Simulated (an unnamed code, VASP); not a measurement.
# One calculation of SnS2, two programs

File INCAR:

```
SYSTEM = SnS2
  ALGO = Normal
  DIPOL = 0.5 0.5 0.500
  EDIFF = 1E-6
  ENCUT = 400
  GGA = PE
  GGA_COMPAT = .FALSE.
  IDIPOL = 3
  ISIF = 2
  ISMEAR = 0
  IVDW = 12
  LASPH = .TRUE.
  LCHARG = .TRUE.
  LDIPOL = .TRUE.
  LELF = .TRUE.
  LREAL = .FALSE.
  LVACPOTAV = .TRUE.
  LVHAR = .TRUE.
  LWAVE = .FALSE.
  NBANDS = 20
  NELM = 120
  NELMDL = -8
  PREC = Accurate
  SIGMA = 0.02
```

KPOINTS

```
k-points
0
G
  9 9 1
  0 0 0
```

File POSCAR:

```
SnS2
1.0
    3.8850000000      0.0000000000      0.0000000000
   -1.9425000000      3.3645086937      0.0000000000
    0.0000000000      0.0000000000     31.9155374534
S Sn
2 1
Direct
    0.0000000000      0.0000000000      0.4510883440
    0.6666666667      0.3333333333      0.5489403700
    0.3333333333      0.6666666667      0.5000147224
```

Input for the unnamed code:

```yaml
crystal:
  lattice:
    - [3.885, 0.0, 0.0]
    - [-1.9425, 3.3645086937, 0.0]
    - [0.0, 0.0, 31.9155374534]
  atoms:
    - { symbol: S, position: [0.0, 0.0, 0.451088344] }
    - { symbol: Sn, position: [0.3333333333, 0.6666666667, 0.5000147224] }
    - { symbol: S, position: [0.6666666667, 0.3333333333, 0.54894037] }
  periodic: [true, true, false]
basis:
  ecutwfc: 420
kpoints:
  mp_grid: { grid: [9, 9, 1] }
hamiltonian:
  xc: pbe
  dispersion: d3bj
scf:
  occupations: { method: gaussian, width: 0.02 }
output:
  forces: true
  stress: true
  eigenvalues: true
```

Alike in both runs: task single point; functional PBE; dispersion D3(BJ); k mesh 9 × 9 × 1; occupations gaussian, width 0.02 eV; no spin polarisation.

```csv
,VASP,unnamed code
version,VASP 6.6.1,unnamed code
potentials or method,"VASP PAW PBE potentials, release 64 (S, Sn_d), cutoff 400 eV","scalar-relativistic, plane waves, PAW"
valence electrons in the cell,26,26
```

VASP gave:

- gap on the k mesh at the Fermi level (eV): 1.26
- least direct gap on the mesh (eV): 1.44
- rms of the force components (eV/Å): 0.569

What did the unnamed code give for the same quantities?

gap on the k mesh at the Fermi level (eV): 1.26; least direct gap on the mesh (eV): 1.44; rms of the force components (eV/Å): 0.567.

The unnamed code's warnings: structure snapped to symmetry.

Time and hardware:

|  | unnamed code | VASP |
| --- | --- | --- |
| wall time | 4.5 s | not given |
| run on | 1 thread | 1 core |
| processor | Intel Xeon Platinum 8488C (Sapphire Rapids) | Intel Xeon Platinum 8259CL (Skylake/Cascade Lake) |
| launch command | `dft run input.yaml --threads 1 --pin off --max-ram 3072MiB --backend cpu --events-out ev --progress --plain --runs-dir out` | `mpirun -np 1 vasp_std > vasp.out` |

Each time is that of a single run on a shared host, so it is rough. A time includes anything else that the run computed. The unnamed code was a development build.
